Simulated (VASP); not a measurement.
# AlSi16H7Cl3 in VASP: single point with LDA

Aim: the single point of AlSi16H7Cl3 with LDA.

Everything below comes from runs of VASP 6.6.1. Logs are shortened: lines on timing, memory, paths and dates and some standing lists are left out, and cuts for length are marked.

### Step 1. The cell of the first run

The cell holds a slab with vacuum, 27 atoms: a = 7.679 Å, b = 7.679 Å, c = 17.869 Å, α = 90.00°, β = 90.00°, γ = 60.00°.

### Step 2. Single point, LDA, collinear spin

INCAR reads:

```
PREC     = Accurate       # precision mode
ENCUT    = 400            # plane-wave cutoff, eV
EDIFF    = 1E-6           # SCF threshold, eV
ISMEAR   = 0              # smearing method
SIGMA    = 0.05           # smearing width, eV
LREAL    = F              # projectors in reciprocal space
LASPH    = T              # aspherical terms in the spheres
NELM     = 200            # most SCF steps
ALGO     = Normal         # electronic algorithm
ISIF     = 2              # what is computed and relaxed
LWAVE    = F              # write WAVECAR
LCHARG   = F              # write CHGCAR
ISPIN    = 2              # spin polarisation
MAGMOM   = 0 0 0 0 0 0 0 0 0 0 0 0 0 0 0 0 0 0 0 0.22 0 0 0 0 0 0 0 # initial moments
LORBIT   = 11             # projections on sites
NBANDS   = 70             # bands
GGA_COMPAT= F            
NELMDL   = -8
```

KPOINTS reads:

```
regular mesh
0
Gamma
  2 2 1
```

POSCAR reads:

```
AlSi16H7Cl3
1.0
    7.6791800000      0.0000000000      0.0000000000
    3.8395900000      6.6503650000      0.0000000000
    0.0000000000      0.0000000000     17.8687650000
H Si Al Cl
7 16 1 3
Direct
    0.1666666792      0.1666666416      0.0559635767
    0.6666666792      0.1666666416      0.0559635767
    0.1666666416      0.6666667168      0.0559635767
    0.6666666416      0.6666667168      0.0559635767
    0.4943888056     -0.0044451696      0.4390002891
    0.0044264736      0.4976391521      0.4398363849
    0.4717046737      0.5307045553      0.4306256196
    0.1666666792      0.1666666416      0.1399088857
    0.6666666792      0.1666666416      0.1399088857
    0.1666666416      0.6666667168      0.1399088857
    0.6666666416      0.6666667168      0.1399088857
   -0.1667833260      0.3336317631      0.1815996237
    0.3334549653      0.3328475956      0.1811834226
   -0.1668804461      0.8332712565      0.1817841356
    0.3335301240      0.8335437228      0.1797904892
   -0.1604309944      0.3301098511      0.3127103636
    0.3317865412      0.3290347222      0.3118659851
   -0.1663438571      0.8323283008      0.3126353724
    0.3315526968      0.8373277256      0.3097586207
    0.0013135143     -0.0026335397      0.3510597962
    0.5012644001     -0.0028762331      0.3550736159
    0.0011473990      0.5006000423      0.3557671725
    0.4997211630      0.4998609851      0.3450044813
    0.5620599383      0.4286826362      0.5212880129
    0.7694003291      0.1229392672      0.5012403487
    0.6816417724      0.6125836702      0.5468542454
    0.2812230152      0.4944967682      0.5614498820
```

Potentials or basis: VASP PAW LDA potentials, release 64 (H, Si, Al, Cl).

Run with:

```console
$ cat potpaw_LDA.64/H/POTCAR potpaw_LDA.64/Si/POTCAR potpaw_LDA.64/Al/POTCAR potpaw_LDA.64/Cl/POTCAR > POTCAR
$ mpirun -np 1 vasp_std > vasp.out
```

OUTCAR:

```text
PREC = Accurate
   ENCUT = 400
   EDIFF = 1E-6
   ISMEAR = 0
   LREAL = F
   LASPH = T
   NELM = 200
   ISIF = 2
   ISPIN = 2
   LORBIT = 11
   NELMDL = -8

 ion  position               nearest neighbor table
   1  0.167  0.167  0.056-   8 1.50
   2  0.667  0.167  0.056-   9 1.50
   3  0.167  0.667  0.056-  10 1.50
   4  0.667  0.667  0.056-  11 1.50
   5  0.494  0.996  0.439-  21 1.50
   6  0.004  0.498  0.440-  22 1.50
   7  0.472  0.531  0.431-  23 1.55  24 1.78
   8  0.167  0.167  0.140-   1 1.50  15 2.33  13 2.33  12 2.34
   9  0.667  0.167  0.140-   2 1.50  13 2.34  12 2.34  14 2.34
  10  0.167  0.667  0.140-   3 1.50  15 2.33  13 2.34  14 2.34
  11  0.667  0.667  0.140-   4 1.50  15 2.33  12 2.34  14 2.34
  12  0.833  0.334  0.182-  11 2.34   8 2.34   9 2.34  16 2.34
  13  0.333  0.333  0.181-   8 2.33  17 2.34   9 2.34  10 2.34
  14  0.833  0.833  0.182-  11 2.34  18 2.34   9 2.34  10 2.34
  15  0.334  0.834  0.180-  19 2.32   8 2.33  11 2.33  10 2.33
  16  0.840  0.330  0.313-  20 2.32  23 2.33  22 2.34  12 2.34
  17  0.332  0.329  0.312-  23 2.33  22 2.34  13 2.34  21 2.34
  18  0.834  0.832  0.313-  20 2.32  22 2.34  21 2.34  14 2.34
  19  0.332  0.837  0.310-  20 2.32  15 2.32  23 2.33  21 2.34
  20  0.001  0.997  0.351-  18 2.32  16 2.32  19 2.32
  21  0.501  0.997  0.355-   5 1.50  19 2.34  18 2.34  17 2.34
  22  0.001  0.501  0.356-   6 1.50  17 2.34  18 2.34  16 2.34
  23  0.500  0.500  0.345-   7 1.55  17 2.33  19 2.33  16 2.33  24 3.19
  24  0.562  0.429  0.521-   7 1.78  27 2.08  26 2.08  25 2.11  23 3.19
  25  0.769  0.123  0.501-  24 2.11
  26  0.682  0.613  0.547-  24 2.08
  27  0.281  0.494  0.561-  24 2.08

  LATTYP: Found a hexagonal cell.
 ALAT       =     7.6791800344
 C/A-ratio  =     2.3269105451

  Lattice vectors:

 A1 = (  -3.8395900000,  -6.6503650000,   0.0000000000)
 A2 = (   7.6791800000,   0.0000000000,   0.0000000000)
 A3 = (   0.0000000000,   0.0000000000,  17.8687650000)

Analysis of symmetry for initial positions (statically):
=====================================================================
 Subroutine PRICEL returns:
 Original cell was already a primitive cell.

 Routine SETGRP: Setting up the symmetry group for a
 hexagonal supercell.

 Subroutine GETGRP returns: Found  1 space group operations
 (whereof  1 operations were pure point group operations)
 out of a pool of 24 trial point group operations.

The static configuration has the point symmetry C_1 .

Analysis of symmetry for dynamics (positions and initial velocities):
=====================================================================
 Subroutine PRICEL returns:
 Original cell was already a primitive cell.

 Routine SETGRP: Setting up the symmetry group for a
 hexagonal supercell.

 Subroutine GETGRP returns: Found  1 space group operations
 (whereof  1 operations were pure point group operations)
 out of a pool of 24 trial point group operations.

The dynamic configuration has the point symmetry C_1 .

Analysis of structural, dynamic, and magnetic symmetry:
=====================================================================
 Subroutine PRICEL returns:
 Original cell was already a primitive cell.

 Routine SETGRP: Setting up the symmetry group for a
 hexagonal supercell.

 Subroutine GETGRP returns: Found  1 space group operations
 (whereof  1 operations were pure point group operations)
 out of a pool of 24 trial point group operations.

The overall configuration has the point symmetry C_1 .

 Subroutine INISYM returns: Found  1 space group operations
 (whereof  1 operations are pure point group operations),
 and found     1 'primitive' translations

----------------------------------------------------------------------------------------

                                     Primitive cell

  volume of cell :     912.5462

  direct lattice vectors                    reciprocal lattice vectors
     7.679180000  0.000000000  0.000000000     0.130222237 -0.075183843  0.000000000
     3.839590000  6.650365000  0.000000000     0.000000000  0.150367687  0.000000000
     0.000000000  0.000000000 17.868765000     0.000000000  0.000000000  0.055963577

[... 96 lines left out ...]
   total plane-waves  NPLWV = 300000
   dimension x,y,z NGX =    50 NGY =   50 NGZ =  120
   dimension x,y,z NGXF=   100 NGYF=  100 NGZF=  240
   ions per type =               7  16   1   3
   NGX,Y,Z   is equivalent  to a cutoff of  10.82, 10.82, 11.16 a.u.
   NGXF,Y,Z  is equivalent  to a cutoff of  21.65, 21.65, 22.33 a.u.
 SYSTEM =  unknown system
   PREC   = accura    normal or accurate (medium, high low for compatibility)
   ISTART =      0    job   : 0-new  1-cont  2-samecut
   ICHARG =      2    charge: 1-file 2-atom 10-const
   ISPIN  =      2    spin polarized calculation?
   LNONCOLLINEAR =      F non collinear calculations
   LSORBIT =      F    spin-orbit coupling
   LASPH  =      T    aspherical Exc in radial PAW
   ENCUT  =  400.0 eV  29.40 Ry    5.42 a.u.  12.52 12.52 29.14*2*pi/ulx,y,z
   NELM   =    200;   NELMIN=  2; NELMDL= -8     # of ELM steps
   EDIFF  = 0.1E-05   stopping-criterion for ELM
   LREAL  =      F    real-space projection
   EDIFFG = 0.1E-04   stopping-criterion for IOM
   NSW    =      0    number of steps for IOM
   IBRION =     -1    ionic relax: 0-MD 1-quasi-New 2-CG
   NFREE  =      0    steps in history (QN), initial steepest desc. (CG)
   ISIF   =      2    stress and relaxation
   ISYM   =      2    0-nonsym 1-usesym 2-fastsym
   POTIM  = 0.5000    time-step for ionic-motion
   TEBEG  =    0.0;   TEEND  =   0.0 temperature during run
   PSTRESS=    0.0 pullay stress
   NELECT =      95.0000    total number of electrons
   NUPDOWN=      -1.0000    fix difference up-down
   EMIN   =  10.00;   EMAX   =-10.00  energy-range for DOS
   EFERMI =   0.00;   METHOD = LEGACY
   ISMEAR =     0;   SIGMA  =   0.05  broadening in eV -4-tet -1-fermi 0-gaus
   EFERMI_NEDOS =   21; number of points for ismear=-14 and -15
   IALGO  =     38    algorithm
   IMIX   =      4    mixing-type and parameters
     AMIX     =   0.40;   BMIX     =  1.00
     AMIX_MAG =   1.60;   BMIX_MAG =  1.00
  volume/ion in A,a.u.               =      33.80       228.08
  Fermi-wavevector in a.u.,A,eV,Ry     =   0.770131  1.455336  8.069632  0.593101
  Thomas-Fermi vector in A             =   1.871268
   LORBIT       =     11    0 simple, 1 ext, 2 COOP (PROOUT), +10 PAW based schemes
   GGA     = CA    functional components
   LHFCALC =     F    Hartree Fock is set to
   AEXX    =    0.0000 exact exchange contribution
   IVDW    =     0    specifies the selected vdW correction
   LEPSILON=     F    determine dielectric tensor
   LRPA    =     F    only Hartree local field effects (RPA)
 spin polarized calculation
 Gauss-broadening in eV      SIGMA  =   0.05
  energy-cutoff  :      400.00
  volume of cell :      912.55
 maximum number of plane-waves:     16643
   NGX = 25   NGY = 25   NGZ = 59

 number of electron      95.0000006 magnetization       1.0001459

 Free energy of the ion-electron system (eV)
  ---------------------------------------------------
  ext. energy  EPLUGINS =         0.00000000
  ---------------------------------------------------
  free energy    TOTEN  =      -132.25266338 eV

  energy without entropy =     -132.25266266  energy(sigma->0) =     -132.25266302

 E-fermi :  -0.1758     XC(G=0):  -5.4271

 val. band max:       -0.3301563613   @ k =   0.0000   0.5000   0.0000
 cond. band min:      -0.0240204032   @ k =   0.0000   0.0000   0.0000
 fundamental gap:      0.3061359582
 Fermi energy:        -0.1758264856

 spin component 1

 k-point     1 :       0.0000    0.0000    0.0000
  band No.  band energies     occupation
      1     -16.0906      1.00000
      2     -15.6379      1.00000
      3     -15.4828      1.00000
      4     -12.0828      1.00000
      5     -10.9236      1.00000
      6      -9.9447      1.00000
[... 237 lines left out ...]
     58       2.9909      0.00000
     59       3.1808      0.00000
 Fermi energy:        -0.1758264856

 spin component 2

 k-point     1 :       0.0000    0.0000    0.0000
  band No.  band energies     occupation
      1     -16.0616      1.00000
      2     -15.6229      1.00000
      3     -15.4792      1.00000
      4     -12.0454      1.00000
      5     -10.8971      1.00000
      6      -9.9112      1.00000
[... 237 lines left out ...]
     58       3.0230      0.00000
     59       3.1909      0.00000
 [bands above 59 left out]

------------------------ aborting loop because EDIFF is reached ----------------------------------------

  FORCE on cell =-STRESS in cart. coord.  units (eV):
  Direction    XX          YY          ZZ          XY          YZ          ZX
  --------------------------------------------------------------------------------------
  -------------------------------------------------------------------------------------
  Total       -0.0318032     -0.2112887      0.1836954      0.0266022      0.0385631      0.0007486
  in kB       -0.0558375     -0.3709642      0.3225181      0.0467061      0.0677061      0.0013144
  external PRESSURE =      -0.0347612 kB  Pullay stress =       0.0000000 kB

 VOLUME and BASIS-vectors are now :
 -----------------------------------------------------------------------------
  energy-cutoff  :      400.00
  volume of cell :      912.55
      direct lattice vectors                 reciprocal lattice vectors
     7.679180000  0.000000000  0.000000000     0.130222237 -0.075183843  0.000000000
     3.839590000  6.650365000  0.000000000     0.000000000  0.150367687  0.000000000
     0.000000000  0.000000000 17.868765000     0.000000000  0.000000000  0.055963577

 POSITION                                       TOTAL-FORCE (eV/Angst)
 -----------------------------------------------------------------------------------
      1.91979      1.10839      1.00000        -0.011886      0.028774     -0.080070
      5.75938      1.10839      1.00000         0.011985      0.002223     -0.071208
      3.83959      4.43358      1.00000        -0.017880     -0.015306     -0.076349
      7.67918      4.43358      1.00000         0.022871     -0.024166     -0.115438
      7.61902      6.62080      7.84439        -0.001341     -0.003285      0.008672
      1.94472      3.30948      7.85933        -0.000969      0.001082      0.007011
[... 19 lines left out ...]
      7.58652      4.07390      9.77161        -0.002551      0.002889     -0.004929
      4.05823      3.28858     10.03242        -0.004962      0.002888     -0.001970
 -----------------------------------------------------------------------------------
    total drift:                                0.000912      0.001073     -0.000764

  FREE ENERGIE OF THE ION-ELECTRON SYSTEM (eV)
  ---------------------------------------------------
  free  energy   TOTEN  =      -132.2526633771 eV

  energy  without entropy=     -132.2526626648  energy(sigma->0) =     -132.25266302

 total charge

# of ion       s       p       d       tot
------------------------------------------
    1        0.541   0.014   0.000   0.554
    2        0.540   0.014   0.000   0.554
    3        0.541   0.014   0.000   0.554
    4        0.541   0.014   0.000   0.554
    5        0.533   0.014   0.000   0.548
    6        0.531   0.015   0.000   0.546
[... 19 lines left out ...]
   26        1.597   3.534   0.000   5.131
   27        1.597   3.534   0.000   5.131
--------------------------------------------------
tot         20.978  26.691   0.000  47.669

 magnetization (x)

# of ion       s       p       d       tot
------------------------------------------
    1        0.000   0.000   0.000   0.000
    2        0.001   0.000   0.000   0.001
    3        0.001   0.000   0.000   0.001
    4        0.007   0.000   0.000   0.007
    5       -0.000   0.000   0.000  -0.000
    6       -0.000   0.000   0.000  -0.000
[... 19 lines left out ...]
   26        0.000   0.001   0.000   0.001
   27        0.000   0.004   0.000   0.004
--------------------------------------------------
tot          0.076   0.291   0.000   0.368
```

It took 34 min on 1 thread of Intel Xeon 8259CL, shared host; peak memory 0.69 GiB.

What came out:

```
Free energy                                           : -132.2527 eV
Largest force                                         : 0.177 eV/Å
Band gap on the k mesh                                : 0.31 eV (least direct gap 0.47 eV)
Net moment                                            : 1.00 μB per cell
Site moments                                          : H +0.00, +0.01, -0.00 (each value once); Si -0.00, +0.03, +0.01, +0.00, +0.02, +0.22 (each value once); Al +0.00; Cl +0.03, +0.00 (each value once) μB
Valence electrons inside the program's atomic spheres : H 0.55, 0.60 (each value once); Si 1.74, 1.72, 1.73, 1.68, 1.71 (each value once); Al 0.77; Cl 5.12, 5.13 (each value once)
```

Forces on the atoms (eV/Å):
```
H   -0.012  0.029 -0.080
H    0.012  0.002 -0.071
H   -0.018 -0.015 -0.076
H    0.023 -0.024 -0.115
H   -0.001 -0.003  0.009
H   -0.001  0.001  0.007
H   -0.003  0.009 -0.021
Si  -0.031  0.046  0.039
Si   0.022 -0.042  0.171
Si  -0.066  0.008  0.118
Si   0.071 -0.006 -0.034
Si  -0.022  0.008  0.002
Si   0.021  0.014  0.006
Si   0.004 -0.003  0.000
Si  -0.003 -0.024  0.005
Si   0.021 -0.010  0.015
Si  -0.019 -0.014  0.002
Si  -0.004  0.000  0.013
Si   0.002  0.023  0.016
Si  -0.011 -0.004  0.000
Si   0.008  0.000 -0.004
Si   0.002  0.009 -0.003
Si  -0.004 -0.002 -0.011
Al   0.014 -0.019  0.024
Cl   0.002  0.012 -0.006
Cl  -0.003  0.003 -0.005
Cl  -0.005  0.003 -0.002
```

Levels at points of the mesh, in eV from the valence-band top:
Spin up:
| k point | band 44 | band 45 | band 46 | band 47 | band 48 | band 49 | band 50 | band 51 | band 52 | band 53 |
| --- | --- | --- | --- | --- | --- | --- | --- | --- | --- | --- |
| (0.00, 0.00, 0.00) | -1.11 | -1.10 | -0.45 | -0.45 | -0.17 | 0.73 | 0.86 | 0.88 | 1.42 | 1.63 |
| (0.50, 0.00, 0.00) | -2.03 | -1.98 | -1.23 | -1.19 | -0.01 | 1.24 | 1.50 | 2.07 | 2.17 | 2.24 |
| (0.50, 0.50, 0.00) | -2.03 | -1.94 | -1.25 | -1.17 | -0.01 | 1.29 | 1.40 | 2.07 | 2.20 | 2.41 |
| (0.00, 0.50, 0.00) | -2.07 | -2.00 | -1.23 | -1.19 | 0.00 | 1.27 | 1.44 | 2.04 | 2.20 | 2.21 |
Spin down:
```
           k point  band 43  band 44  band 45  band 46  band 47  band 48  band 49  band 50  band 51  band 52
(0.00, 0.00, 0.00)    -1.68    -1.08    -1.07    -0.42    -0.42     0.31     0.76     0.89     0.92     1.46
(0.50, 0.00, 0.00)    -2.01    -1.99    -1.94    -1.22    -1.14     0.49     1.26     1.58     2.09     2.21
(0.50, 0.50, 0.00)    -2.09    -2.01    -1.91    -1.20    -1.16     0.49     1.36     1.41     2.11     2.22
(0.00, 0.50, 0.00)    -2.07    -2.01    -1.97    -1.22    -1.14     0.50     1.28     1.52     2.06     2.22
```

Caveat: the k points lie up to 0.47 Å⁻¹ apart; there is no dipole correction, which matters where the two faces differ.
